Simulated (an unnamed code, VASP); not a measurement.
## Ge in VASP and in the unnamed code

Contents of INCAR:

```
PREC = Accurate ; ENCUT = 520
EDIFF = 1E-6 ; ISMEAR = 0
SIGMA = 0.15 ; LREAL = False
LASPH = True ; NELM = 100
ALGO = Normal ; ISIF = 2
LWAVE = False ; LCHARG = True
GGA = PS ; IVDW = 12
LELF = True ; LVHAR = True
NBANDS = 21
```

File KPOINTS:

```
Automatic mesh
0
Gamma
  18 18 10
```

POSCAR

```
Ge
1.0
    1.4880529250     -2.5946896100      0.0000000000
    1.4880529250      2.5946896100      0.0000000000
    0.0000000000      0.0000000000      4.7275957900
Ge
2
Direct
    0.6209529553      0.1652118738      0.1548141973
    0.3334466300      0.6665533700      0.7500000000
```

Input for the unnamed code:

```yaml
crystal:
  lattice:
    - [1.488052925, -2.59468961, 0.0]
    - [1.488052925, 2.59468961, 0.0]
    - [0.0, 0.0, 4.72759579]
  atoms:
    - { symbol: Ge, position: [0.6209529553, 0.1652118738, 0.1548141973] }
    - { symbol: Ge, position: [0.33344663, 0.66655337, 0.75] }
basis:
  ecutwfc: 420
kpoints:
  mp_grid: { grid: [18, 18, 10] }
hamiltonian:
  xc: pbesol
  dispersion: d3bj
scf:
  occupations: { method: gaussian, width: 0.15 }
output:
  forces: true
  stress: true
  eigenvalues: true
```

Alike in both runs: task single point; functional PBEsol; dispersion D3(BJ); k mesh 18 × 18 × 10; occupations gaussian, width 0.15 eV; no spin polarisation.

|  | VASP | unnamed code |
| --- | --- | --- |
| version | VASP 6.6.1 | unnamed code |
| potentials or method | VASP PAW PBE potentials, release 64 (Ge_d) | scalar-relativistic, plane waves, PAW |
| plane-wave cutoff (eV) | 520 | 420 |
| valence electrons in the cell | 28 | 28 |

|  | VASP | unnamed code | unnamed code less VASP |
| --- | --- | --- | --- |
| gap on the k mesh at the Fermi level (eV) | none | none | - |
| pressure (GPa) | 7.0 | 7.0 | -0.06 |
| traceless stress, the component that is largest in VASP (GPa) | 8.92 | 8.95 | +0.027 |
| rms of the force components (eV/Å) | 1.598 | 1.594 | -0.0032 |

VASP's potentials were made for PBE, not for PBEsol. Atom by atom the forces differ by 0.005 eV/Å (rms over components). A gap of «none» marks a metal or a gap that the smearing closes.

Time and hardware:

- unnamed code: 49 s of wall time on 1 thread of an Arm Neoverse V1, started by `dft run input.yaml --threads 1 --pin off --max-ram 2560MiB --backend cpu --events-out ev --progress --plain --runs-dir out`.

Each time is that of a single run on a host shared with other jobs, which can slow it. A time includes anything else that the run computed. The unnamed code was a development build.
